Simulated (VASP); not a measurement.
A run of VASP 6.6.1:

File INCAR:

```
  ALGO = Normal
  EDIFF = 1E-6
  ENCUT = 500
  GGA = PE
  GGA_COMPAT = F
  ISIF = 2
  ISMEAR = 0
  LASPH = T
  LCHARG = F
  LREAL = F
  LWAVE = F
  NBANDS = 31
  NELM = 120
  PREC = Accurate
  SIGMA = 0.15
```

KPOINTS

```
k-points
0
Gamma
  3 3 2
```

The input POSCAR:

```
TePbS4
1.0
    4.0125831721      0.0000000000      0.0000000000
    0.0000000000      4.0125831721      0.0000000000
    0.0000000000      0.0000000000     10.4998070025
Te Pb S
1 1 4
Direct
    0.5000000000      0.5000000000      0.5000000000
    0.0000000000      0.0000000000      0.0000000000
    0.0000000000      0.0000000000      0.5980802086
    0.5000000000      0.5000000000      0.1024769463
    0.5000000000      0.5000000000      0.8975230537
    0.0000000000      0.0000000000      0.4019197914
```

Potentials or basis: VASP PAW PBE potentials, release 64 (Te, Pb_d, S).

The run is started by

```bash
$ cat potpaw_PBE.64/Te/POTCAR potpaw_PBE.64/Pb_d/POTCAR potpaw_PBE.64/S/POTCAR > POTCAR
$ mpirun -np 1 vasp_std > vasp.out
```

Hardware: 1 thread of Intel Xeon 8481C (shared host).

Problem. Estimate the wall time of this run.

Solution. Wall time 36 s on 1 thread of Intel Xeon 8481C, on a shared host, peak memory 0.26 GiB. Counts: scf iterations 14, k points 6.
